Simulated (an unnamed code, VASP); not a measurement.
# One calculation of ZrS, two programs

```
Zr S
1.0
    -0.20127    2.44010    2.44010
     2.44010   -0.20127    2.44010
     2.44010    2.44010   -0.20127
Zr S
1 1
Direct
  0.00000 0.00000 0.00000
  0.50000 0.50000 0.50000
```

Alike in both runs: task single point; functional PBEsol; k mesh 16 × 16 × 16; occupations gaussian, width 0.15 eV; no spin polarisation.

|  | VASP | unnamed code |
| --- | --- | --- |
| version | VASP 6.6.1 | unnamed code |
| potentials or method | VASP PAW PBE potentials, release 64 (Zr_sv, S) | scalar-relativistic, plane waves, PAW |
| plane-wave cutoff (eV) | 520 | 420 |
| valence electrons in the cell | 18 | 18 |

```tsv
	VASP	unnamed code	unnamed code less VASP
gap on the k mesh at the Fermi level (eV)	none	none	-
pressure (GPa)	9.3	9.1	-0.21
traceless stress, the component that is largest in VASP (GPa)	2.38	2.41	+0.039
```

VASP's potentials were made for PBE, not for PBEsol, and the unnamed code warns of the same on its side. A gap of «none» marks a metal or a gap that the smearing closes. With one functional, cell and mesh, what is left measures potentials, basis and numerics.

Run times:

|  | VASP | unnamed code |
| --- | --- | --- |
| wall time | not given | 28 s |
| run on | 1 core | 1 thread |
| processor | Intel Xeon Platinum 8488C (Sapphire Rapids) | Arm Neoverse N1 |
| launch command | `mpirun -np 1 vasp_std > vasp.out` | `dft run input.yaml --threads 1 --pin off --max-ram 2048MiB --backend cpu --events-out ev --progress --plain --runs-dir out` |

Each run was timed once on a host shared with other jobs, which can slow it. A time includes anything else that the run computed. The unnamed code was a development build. These times show the scale of the cost.
